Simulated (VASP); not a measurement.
Set up this calculation in VASP 6.6.1, as the native input.

| Property | Result |
| --- | --- |
| Task | single point |
| Functional | LDA |
| Potentials or basis | VASP PAW LDA potentials, release 64 (Mn_pv, Cr_pv, F) |
| Cutoff | 520 eV |
| k mesh | 2 × 2 × 2 |
| Occupations | fermi-dirac, width 0.05 eV |
| Spin | collinear spin, ferromagnetic start |
| Starting moments | [3.5, 3.5, 3.5, 3.5, 1.5, 1.5, 1.5, 1.5, 0.0, 0.0, 0.0, 0.0, 0.0, 0.0, 0.0, 0.0, 0.0, 0.0, 0.0, 0.0, 0.0, 0.0, 0.0, 0.0, 0.0, 0.0, 0.0] μB |
| Dipole correction | no |
| Further INCAR settings | LREAL = Auto; ALGO = Normal; EDIFF = 1e-07; NBANDS = 140 |

The structure of Mn4Cr4F19 (a cell with a defect) lies in POSCAR:

```
Mn4Cr4F19
1.0
   -8.7577200000      0.0000000000      0.0000000000
    0.0000000000     -6.4168200000      0.0000000000
   -3.2364100000      0.0000000000      6.7974830000
Mn Cr F
4 4 19
Direct
   -0.0027013393      0.4445348319      0.2633033433
    0.0005198431      0.5271770129      0.7441725121
    0.5020602582      0.9602264050      0.2609053969
    0.4864856107      0.0344095674      0.7534259372
    0.5145284058      0.4482282501      0.0107539806
    0.4935021015      0.5319457301      0.5301079826
    0.0049004764      0.0122178899     -0.0042074397
   -0.0013614669     -0.0160203964      0.5293282822
   -0.0645849529      0.0442898507      0.3174557406
    0.0201379461      0.9209546161      0.7448492332
    1.0384641033      0.3210157056      0.9916611781
   -0.0138304497      0.2689494173      0.5687546405
   -0.0020794157      0.7175361004     -0.0126958758
    1.0146716129      0.6587686736      0.4703947035
    0.7565635031      0.5063255631      0.9195462497
    0.2736690987      0.5109072718      0.5542198487
    0.2664354828      0.3814817932      0.1384041711
    0.7217145654      0.5090995228      0.4359849079
    0.5175672583      0.6628516929      0.1753148923
    0.5024711033      1.0527800375      1.0201423086
    0.4781806268      0.8564834295      0.4904903771
    0.5395414448      0.3593368678     -0.2337629973
    0.4735905570      0.2025769774      0.3956317360
    0.2579892162     -0.0541233820      0.8849010729
    0.7359887715     -0.0643932664      0.6316308551
    0.7508808895      0.9186481778      0.1561901663
    0.2404379374      0.9681898510      0.3572204594
```

One way to write it, as run:

INCAR

```
ALGO     = Normal         # electronic algorithm
EDIFF    = 1E-7           # SCF threshold, eV
ENCUT    = 520            # plane-wave cutoff, eV
ISIF     = 2              # what is computed and relaxed
ISMEAR   = -1             # smearing method
ISPIN    = 2              # spin polarisation
LASPH    = True           # aspherical terms in the spheres
LCHARG   = False          # write CHGCAR
LMAXMIX  = 4              # l up to which the mixer works
LORBIT   = 11             # projections on sites
LREAL    = Auto         
LUSENCCL = False        
LWAVE    = False          # write WAVECAR
MAGMOM   = 3.5 3.5 3.5 3.5 1.5 1.5 1.5 1.5 0 0 0 0 0 0 0 0 0 0 0 0 0 0 0 0 0 0 0 # initial moments
NBANDS   = 140            # bands
NELM     = 150            # most SCF steps
PREC     = Accurate       # precision mode
SIGMA    = 0.05           # smearing width, eV
```

KPOINTS

```
k-points
0
Gamma
  2 2 2
```

Potentials or basis: VASP PAW LDA potentials, release 64 (Mn_pv, Cr_pv, F).

Run with:

```console
$ cat potpaw_LDA.64/Mn_pv/POTCAR potpaw_LDA.64/Cr_pv/POTCAR potpaw_LDA.64/F/POTCAR > POTCAR
$ mpirun -np 1 vasp_std > vasp.out
```

Results of the run:

```
Pressure                                              : -6.3 GPa
Largest force                                         : 4.753 eV/Å
Band gap on the k mesh                                : 0.06 eV
Net moment                                            : 33.00 μB per cell
Site moments                                          : Mn +4.55, +4.50, +3.75, +4.44; Cr +3.42, +3.46, +3.18, +2.88; F +0.02, +0.04, +0.06, +0.05, +0.03, +0.07 (each value once) μB
Valence electrons inside the program's atomic spheres : Mn 11.12, 11.20, 11.50, 11.26; Cr 10.57, 10.51, 10.42, 10.63; F 6.04, 6.12, 6.05, 6.07, 6.06, 6.08, 6.03 (each value once)
```

Caveat: the k points lie up to 0.49 Å⁻¹ apart; the atoms stand as in a frame of molecular dynamics; the run started ferromagnetic, and an antiferromagnetic order may lie lower in energy.

Run time: 4 min on 1 × NVIDIA H100 80GB with 1 thread of Intel Xeon 8481C, on a shared host, peak memory 1.6 GiB.
